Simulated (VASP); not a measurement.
Here is a VASP 6.6.1 calculation.

INCAR

```
SYSTEM = HfC
ALGO = Normal
EDIFF = 1E-6
ENCUT = 600
GGA = PE
GGA_COMPAT = .FALSE.
ISIF = 2
ISMEAR = 1
IVDW = 12
LASPH = .TRUE.
LCHARG = .TRUE.
LELF = .TRUE.
LREAL = .FALSE.
LVHAR = .TRUE.
LWAVE = .FALSE.
NBANDS = 14
NELM = 120
PREC = Accurate
SIGMA = 0.1
```

The input KPOINTS:

```
k-points
0
G
  8 8 8
  0 0 0
```

Contents of POSCAR:

```
HfC
1.0
    0.0000000000      2.3250000000      2.3250000000
    2.3250000000      0.0000000000      2.3250000000
    2.3250000000      2.3250000000      0.0000000000
Hf C
1 1
Direct
    0.5000000000      0.5000000000      0.5000000000
    0.0000000000      0.0000000000      0.0000000000
```

Potentials or basis: VASP PAW PBE potentials, release 64 (Hf_pv, C).

Command:

```console
$ cat potpaw_PBE.64/Hf_pv/POTCAR potpaw_PBE.64/C/POTCAR > POTCAR
$ mpirun -np 1 vasp_std > vasp.out
```

Q: Predict the band gap on the k mesh.

A: Zero (bands 7 and 8 overlap by 1.42 eV).

Q: Predict the pressure.

A: -5.3 GPa.

Q: Estimate the dispersion energy per atom.

A: -0.358 eV.

Caveat: the cell stands under tension; spin-orbit coupling is left out, which moves the levels of the heavy elements.

Run time: the PBE+D3(BJ) single point behind this (2 atoms in its input) took 18 s (wall time) on one MPI rank of Intel Xeon (Emerald Rapids). The host was shared with other jobs.
